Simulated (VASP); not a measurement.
# Ga3Bi2N3 (P-6m2) in VASP: single point with PBE

Aim: the single point of Ga3Bi2N3 with PBE.

All numbers are computed with VASP 6.6.1; they aren't measurements. Logs are shortened: lines on timing, memory, paths and dates and some standing lists are left out, and cuts for length are marked.

**1. The cell of the first run**

Symmetry: P-6m2, No. 187, hexagonal system. Conventional cell: a = 6.946 Å, b = 6.946 Å, c = 3.078 Å, α = 90.00°, β = 90.00°, γ = 120.00°. Ga (site symmetry mm2) has 4 N at 2.24 Å and 4 Ga at 2.66 to 3.08 Å and 2 Bi at 2.91 Å within 3.1 Å. Bi (site symmetry -6m2) has 6 N at 2.76 Å and 2 Bi at 3.08 Å and 6 Ga at 3.50 Å within 3.6 Å. Within 3.8 Å of Bi (site symmetry -6m2) lie 6 Ga at 2.91 Å and 2 Bi at 3.08 Å and 6 N at 3.49 Å. Within 3.1 Å of N (site symmetry mm2) lie 4 Ga at 2.24 Å and 2 Bi at 2.76 Å and 4 N at 2.97 to 3.08 Å.

The cell was generated, and may not be a known phase.

**2. Single point, PBE**

INCAR

```
ALGO = Normal
EDIFF = 1E-6
ENCUT = 600
GGA = PE
GGA_COMPAT = False
ISIF = 2
ISMEAR = 0
LASPH = True
LCHARG = False
LREAL = False
LWAVE = False
NBANDS = 52
NELM = 120
PREC = Accurate
SIGMA = 0.15
```

KPOINTS

```
k-points
0
Gamma
  3 3 3
```

POSCAR

```
Ga3Bi2N3
1.0
    6.9459878990     -0.0000000035      0.0000000000
   -3.4729939465      6.0154019767      0.0000000000
    0.0000000000      0.0000000000      3.0777794688
Ga Bi N
3 2 3
Direct
    0.0781995042      0.5390997521      0.5000000000
    0.4609002479      0.5390997521      0.5000000000
    0.4609002479      0.9218004958      0.5000000000
    0.0000000000      0.0000000000      0.5000000000
    0.6666666667      0.3333333333      0.0000000000
    0.6185061004      0.8092530502      0.0000000000
    0.1907469498      0.8092530502      0.0000000000
    0.1907469498      0.3814938996      0.0000000000
```

Potentials or basis: VASP PAW PBE potentials, release 64 (Ga_d, Bi_d, N).

Run with:

```console
> cat potpaw_PBE.64/Ga_d/POTCAR potpaw_PBE.64/Bi_d/POTCAR potpaw_PBE.64/N/POTCAR > POTCAR
> mpirun -np 1 vasp_std > vasp.out
```

OUTCAR:

```text
EDIFF = 1E-6
   ENCUT = 600
   GGA = PE
   ISIF = 2
   ISMEAR = 0
   LASPH = True
   LREAL = False
   NELM = 120
   PREC = Accurate

 ion  position               nearest neighbor table
   1  0.078  0.539  0.500-   8 2.24   8 2.24   7 2.24   7 2.24   2 2.66   3 2.66   5 2.91   5 2.91

   2  0.461  0.539  0.500-   8 2.24   8 2.24   6 2.24   6 2.24   1 2.66   3 2.66   5 2.91   5 2.91

   3  0.461  0.922  0.500-   7 2.24   7 2.24   6 2.24   6 2.24   1 2.66   2 2.66   5 2.91   5 2.91

   4  0.000  0.000  0.500-   6 2.76   6 2.76   7 2.76   7 2.76   8 2.76   8 2.76
   5  0.667  0.333  0.000-   1 2.91   1 2.91   3 2.91   3 2.91   2 2.91   2 2.91
   6  0.619  0.809  0.000-   3 2.24   3 2.24   2 2.24   2 2.24   4 2.76   4 2.76
   7  0.191  0.809  0.000-   3 2.24   3 2.24   1 2.24   1 2.24   4 2.76   4 2.76
   8  0.191  0.381  0.000-   2 2.24   2 2.24   1 2.24   1 2.24   4 2.76   4 2.76

  LATTYP: Found a hexagonal cell.
 ALAT       =     6.9459878990
 C/A-ratio  =     0.4431017608

  Lattice vectors:

 A1 = (   6.9459878990,  -0.0000000035,   0.0000000000)
 A2 = (  -3.4729939465,   6.0154019767,   0.0000000000)
 A3 = (   0.0000000000,   0.0000000000,   3.0777794688)

Analysis of symmetry for initial positions (statically):
=====================================================================
 Subroutine PRICEL returns:
 Original cell was already a primitive cell.

 Routine SETGRP: Setting up the symmetry group for a
 hexagonal supercell.

 Subroutine GETGRP returns: Found 12 space group operations
 (whereof 12 operations were pure point group operations)
 out of a pool of 24 trial point group operations.

The static configuration has the point symmetry D_3h.

Analysis of symmetry for dynamics (positions and initial velocities):
=====================================================================
 Subroutine PRICEL returns:
 Original cell was already a primitive cell.

 Routine SETGRP: Setting up the symmetry group for a
 hexagonal supercell.

 Subroutine GETGRP returns: Found 12 space group operations
 (whereof 12 operations were pure point group operations)
 out of a pool of 24 trial point group operations.

The dynamic configuration has the point symmetry D_3h.

 Subroutine INISYM returns: Found 12 space group operations
 (whereof 12 operations are pure point group operations),
 and found     1 'primitive' translations

----------------------------------------------------------------------------------------

                                     Primitive cell

  volume of cell :     128.5986

  direct lattice vectors                    reciprocal lattice vectors
     6.945987899 -0.000000003  0.000000000     0.143968002  0.083119965  0.000000000
    -3.472993946  6.015401977  0.000000000     0.000000000  0.166239929  0.000000000
     0.000000000  0.000000000  3.077779469     0.000000000  0.000000000  0.324909569

  length of vectors
     6.945987899  6.945987899  3.077779469     0.166239929  0.166239929  0.324909569

  position of ions in fractional coordinates (direct lattice)
     0.078199504  0.539099752  0.500000000
     0.460900248  0.539099752  0.500000000
     0.460900248  0.921800496  0.500000000
     0.000000000  0.000000000  0.500000000
     0.666666667  0.333333333  0.000000000
     0.618506100  0.809253050  0.000000000
     0.190746950  0.809253050  0.000000000
     0.190746950  0.381493900  0.000000000

  ion indices of the primitive-cell ions
   primitive index   ion index
                 1           1
                 2           2
                 3           3
                 4           4
                 5           5
                 6           6
                 7           7
                 8           8

----------------------------------------------------------------------------------------

 KPOINTS: k-points

Automatic generation of k-mesh.
 Grid dimensions read from file:
 generate k-points for:    3    3    3

 Generating k-lattice:

  Cartesian coordinates                     Fractional coordinates (reciprocal lattice)
     0.047989334  0.027706655  0.000000000     0.333333333 -0.000000000  0.000000000
     0.000000000  0.055413310  0.000000000     0.000000000  0.333333333  0.000000000
     0.000000000  0.000000000  0.108303190     0.000000000  0.000000000  0.333333333

  Length of vectors
     0.055413310  0.055413310  0.108303190

  Shift w.r.t. Gamma in fractional coordinates (k-lattice)
     0.000000000  0.000000000  0.000000000

 Subroutine IBZKPT returns following result:
 ===========================================

 Found      6 irreducible k-points:

 Following reciprocal coordinates:
            Coordinates               Weight
  0.000000  0.000000  0.000000      1.000000
  0.333333  0.000000  0.000000      6.000000
  0.333333  0.333333  0.000000      2.000000
  0.000000  0.000000  0.333333      2.000000
  0.333333  0.000000  0.333333     12.000000
  0.333333  0.333333  0.333333      4.000000
   k-points           NKPTS =      6   k-points in BZ     NKDIM =      6   number of bands    NBANDS=     52
   number of dos      NEDOS =    301   number of ions     NIONS =      8
   total plane-waves  NPLWV =  87808
   dimension x,y,z NGX =    56 NGY =   56 NGZ =   28
   dimension x,y,z NGXF=   112 NGYF=  112 NGZF=   56
   ions per type =               3   2   3
   NGX,Y,Z   is equivalent  to a cutoff of  13.40, 13.40, 15.12 a.u.
   NGXF,Y,Z  is equivalent  to a cutoff of  26.81, 26.81, 30.25 a.u.
 SYSTEM =  unknown system
   PREC   = accura    normal or accurate (medium, high low for compatibility)
   ISTART =      0    job   : 0-new  1-cont  2-samecut
   ICHARG =      2    charge: 1-file 2-atom 10-const
   ISPIN  =      1    spin polarized calculation?
   LNONCOLLINEAR =      F non collinear calculations
   LSORBIT =      F    spin-orbit coupling
   LASPH  =      T    aspherical Exc in radial PAW
   ENCUT  =  600.0 eV  44.10 Ry    6.64 a.u.  13.87 13.87  6.15*2*pi/ulx,y,z
   NELM   =    120;   NELMIN=  2; NELMDL= -5     # of ELM steps
   EDIFF  = 0.1E-05   stopping-criterion for ELM
   LREAL  =      F    real-space projection
   EDIFFG = 0.1E-04   stopping-criterion for IOM
   NSW    =      0    number of steps for IOM
   IBRION =     -1    ionic relax: 0-MD 1-quasi-New 2-CG
   NFREE  =      0    steps in history (QN), initial steepest desc. (CG)
   ISIF   =      2    stress and relaxation
   ISYM   =      2    0-nonsym 1-usesym 2-fastsym
   POTIM  = 0.5000    time-step for ionic-motion
   TEBEG  =    0.0;   TEEND  =   0.0 temperature during run
   PSTRESS=    0.0 pullay stress
   NELECT =      84.0000    total number of electrons
   NUPDOWN=      -1.0000    fix difference up-down
   EMIN   =  10.00;   EMAX   =-10.00  energy-range for DOS
   EFERMI =   0.00;   METHOD = LEGACY
   ISMEAR =     0;   SIGMA  =   0.15  broadening in eV -4-tet -1-fermi 0-gaus
   EFERMI_NEDOS =   21; number of points for ismear=-14 and -15
   IALGO  =     38    algorithm
   IMIX   =      4    mixing-type and parameters
     AMIX     =   0.40;   BMIX     =  1.00
     AMIX_MAG =   1.60;   BMIX_MAG =  1.00
  volume/ion in A,a.u.               =      16.07       108.48
  Fermi-wavevector in a.u.,A,eV,Ry     =   1.420439  2.684240 27.451747  2.017646
  Thomas-Fermi vector in A             =   2.541354
   LORBIT       =      0    0 simple, 1 ext, 2 COOP (PROOUT), +10 PAW based schemes
   GGA     = PE    functional components
   LHFCALC =     F    Hartree Fock is set to
   AEXX    =    0.0000 exact exchange contribution
   IVDW    =     0    specifies the selected vdW correction
   LEPSILON=     F    determine dielectric tensor
   LRPA    =     F    only Hartree local field effects (RPA)
 non-spin polarized calculation
 Gauss-broadening in eV      SIGMA  =   0.15
  energy-cutoff  :      600.00
  volume of cell :      128.60
 maximum number of plane-waves:      4320
 NGX is ok and might be reduce to    56

 number of electron      83.9999986 magnetization

 Free energy of the ion-electron system (eV)
  ---------------------------------------------------
  ext. energy  EPLUGINS =         0.00000000
  ---------------------------------------------------
  free energy    TOTEN  =       -36.06238622 eV

  energy without entropy =      -36.03608966  energy(sigma->0) =      -36.04923794

 E-fermi :   7.4136     XC(G=0): -11.2476

 val. band max:        7.3958227422   @ k =   0.0000   0.0000   0.0000
 cond. band min:       7.5381554710   @ k =   0.0000   0.0000   0.0000
 fundamental gap:      0.1423327288
 Fermi energy:         7.4136020993

 k-point     1 :       0.0000    0.0000    0.0000
  band No.  band energies     occupation
      1     -16.3112      2.00000
      2     -16.0903      2.00000
      3     -16.0903      2.00000
      4     -15.9429      2.00000
      5     -15.9429      2.00000
      6     -15.8538      2.00000
[... 44 lines left out ...]
     51      14.0489      0.00000
     52      14.7360      0.00000

 k-point     2 :       0.3333    0.0000    0.0000
  band No.  band energies     occupation
      1     -16.3112      2.00000
      2     -16.0904      2.00000
      3     -16.0902      2.00000
      4     -15.9430      2.00000
      5     -15.9429      2.00000
      6     -15.8537      2.00000
[... 44 lines left out ...]
     51      13.6233      0.00000
     52      15.1566      0.00000

 k-point     3 :       0.3333    0.3333    0.0000
  band No.  band energies     occupation
      1     -16.3111      2.00000
      2     -16.0905      2.00000
      3     -16.0900      2.00000
      4     -15.9430      2.00000
      5     -15.9429      2.00000
      6     -15.8537      2.00000
[... 44 lines left out ...]
     51      13.6954      0.00000
     52      15.5693      0.00000

 k-point     4 :       0.0000    0.0000    0.3333
  band No.  band energies     occupation
      1     -16.0759      2.00000
      2     -16.0759      2.00000
      3     -16.0679      2.00000
      4     -16.0679      2.00000
      5     -15.9618      2.00000
      6     -15.6330      2.00000
[... 44 lines left out ...]
     51      12.8437      0.00000
     52      13.8265      0.00000

 k-point     5 :       0.3333    0.0000    0.3333
  band No.  band energies     occupation
      1     -16.0758      2.00000
      2     -16.0757      2.00000
      3     -16.0678      2.00000
      4     -16.0678      2.00000
      5     -15.9617      2.00000
      6     -15.6331      2.00000
[... 44 lines left out ...]
     51      12.8769      0.00000
     52      13.9899      0.00000

 k-point     6 :       0.3333    0.3333    0.3333
  band No.  band energies     occupation
      1     -16.0758      2.00000
      2     -16.0756      2.00000
      3     -16.0678      2.00000
      4     -16.0678      2.00000
      5     -15.9617      2.00000
      6     -15.6332      2.00000
[... 44 lines left out ...]
     51      12.8691      0.00000
     52      13.8413      0.00000

------------------------ aborting loop because EDIFF is reached ----------------------------------------

  FORCE on cell =-STRESS in cart. coord.  units (eV):
  Direction    XX          YY          ZZ          XY          YZ          ZX
  --------------------------------------------------------------------------------------
  -------------------------------------------------------------------------------------
  Total        0.0067689      0.0067689      0.0103532     -0.0000000      0.0000000      0.0000000
  in kB        0.0843320      0.0843320      0.1289885     -0.0000000      0.0000000      0.0000000
  external PRESSURE =       0.0992175 kB  Pullay stress =       0.0000000 kB

 VOLUME and BASIS-vectors are now :
 -----------------------------------------------------------------------------
  energy-cutoff  :      600.00
  volume of cell :      128.60
      direct lattice vectors                 reciprocal lattice vectors
     6.945987899 -0.000000003  0.000000000     0.143968002  0.083119965  0.000000000
    -3.472993946  6.015401977  0.000000000     0.000000000  0.166239929  0.000000000
     0.000000000  0.000000000  3.077779469     0.000000000  0.000000000  0.324909569

 POSITION                                       TOTAL-FORCE (eV/Angst)
 -----------------------------------------------------------------------------------
     -1.32912      3.24290      1.53889        -0.030555     -0.017641      0.000000
      1.32912      3.24290      1.53889         0.030555     -0.017641      0.000000
      0.00000      5.54500      1.53889         0.000000      0.035282     -0.000000
      0.00000      0.00000      1.53889         0.000000     -0.000000      0.000000
      3.47299      2.00513      0.00000         0.000000     -0.000000      0.000000
      1.48560      4.86798      0.00000         0.014967      0.008641     -0.000000
     -1.48560      4.86798      0.00000        -0.014967      0.008641     -0.000000
      0.00000      2.29484      0.00000        -0.000000     -0.017282     -0.000000
 -----------------------------------------------------------------------------------
    total drift:                               -0.000005      0.000003     -0.000000

  FREE ENERGIE OF THE ION-ELECTRON SYSTEM (eV)
  ---------------------------------------------------
  free  energy   TOTEN  =       -36.0623862207 eV

  energy  without entropy=      -36.0360896588  energy(sigma->0) =      -36.04923794
```

It took 1.8 min on 1 thread of Intel Xeon 8481C, shared host; peak memory 0.3 GiB.

What came out:

| Property | Result |
| --- | --- |
| Free energy | -36.0624 eV |
| Pressure | 0.0 GPa |
| Largest force | 0.035 eV/Å |
| Band gap on the k mesh | zero (bands 42 and 43 overlap by 0.48 eV) |

Forces in eV/Å, atoms in the order of the input:
```
Ga  -0.031 -0.018  0.000
Ga   0.031 -0.018  0.000
Ga   0.000  0.035  0.000
Bi   0.000  0.000  0.000
Bi   0.000  0.000  0.000
N    0.015  0.009  0.000
N   -0.015  0.009  0.000
N    0.000 -0.017  0.000
```

Caveat: the k points lie up to 0.68 Å⁻¹ apart; spin-orbit coupling is left out, which moves the levels of the heavy elements.

The gap in the log of VASP goes by the Fermi energy; the results here count the filled bands.